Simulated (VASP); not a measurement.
SiC, 2 atoms in the cell. Symmetry: R3m, No. 160, trigonal system. Conventional cell: a = 3.235 Å, b = 3.235 Å, c = 7.461 Å, α = 90.00°, β = 90.00°, γ = 120.00°. Within 2.5 Å of Si (site symmetry 3m) lie 4 C at 1.87 to 1.97 Å. Within 2.5 Å of C (site symmetry 3m) lie 4 Si at 1.87 to 1.97 Å. 

* Program: VASP 6.6.1
* Task: single point
* Functional: PBEsol
* Potentials or basis: VASP PAW PBE potentials, release 64 (Si, C)
* Cutoff: 600 eV
* k mesh: 15 × 15 × 15
* Occupations: gaussian, width 0.05 eV
* Spin: no spin polarisation
* Dipole correction: no
* Further INCAR settings: ALGO = Normal; EDIFF = 1e-06; NBANDS = 11

Potentials or basis: VASP PAW PBE potentials, release 64 (Si, C).

Command:

```sh
$ cat potpaw_PBE.64/Si/POTCAR potpaw_PBE.64/C/POTCAR > POTCAR
$ mpirun -np 1 vasp_std > vasp.out
```

Hardware: 1 thread of AMD EPYC 7R13 (shared host).

Q: Estimate the wall time of this run.

A: Run time: 2.4 min on 1 thread of AMD EPYC 7R13 (shared host), peak memory 0.23 GiB. Counts: scf iterations 12, k points 344.
